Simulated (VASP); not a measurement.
**YSe: single point with LDA**

Crystal: YSe.

```
CELL_PARAMETERS angstrom
-0.05761 2.88916 2.85293
2.77982 0.03444 2.76088
2.78721 2.80450 0.02704
ATOMIC_POSITIONS crystal
Y 0.51252 0.47990 0.51017
Se 0.02192 0.99964 0.98451
```

```json
{"Program": "VASP 6.6.1", "Task": "single point", "Functional": "LDA", "Potentials or basis": "VASP PAW LDA potentials, release 64 (Y_sv, Se)", "Cutoff": "500 eV", "k mesh": "5 × 6 × 6, shifted", "Occupations": "fermi-dirac, width 0.1 eV", "Spin": "no spin polarisation"}
```

* Pressure: 1.7 GPa
* Largest force: 0.753 eV/Å
* Band gap on the k mesh: zero (an odd number of electrons rules out a gap without spin polarisation)

Forces in eV/Å, atoms in the order of the input:
```
Y   -0.132 -0.302  0.677
Se   0.132  0.302 -0.677
```

Stress tensor (GPa, compression positive):
```
 1.53  0.34  0.50
 0.34  0.05 -0.52
 0.50 -0.52  3.64
```

Levels at points of the mesh, in eV from the Fermi level:
| k point | band 5 | band 6 | band 7 | band 8 | band 9 | band 10 | band 11 | band 12 | band 13 | band 14 |
| --- | --- | --- | --- | --- | --- | --- | --- | --- | --- | --- |
| (0.10, 0.08, 0.08) | -15.19 | -3.56 | -3.23 | -3.05 | -0.34 | 0.00 | 0.16 | 1.00 | 1.21 | 1.75 |

Wall time 56 s on 1 thread of Intel Xeon 8481C (shared host), peak memory 0.21 GiB.

Caveat: the k points lie up to 0.38 Å⁻¹ apart, too coarse for converged energies and pressures of a metal; an odd number of electrons without spin polarisation forces a metal; a magnetic or distorted state may lie lower.
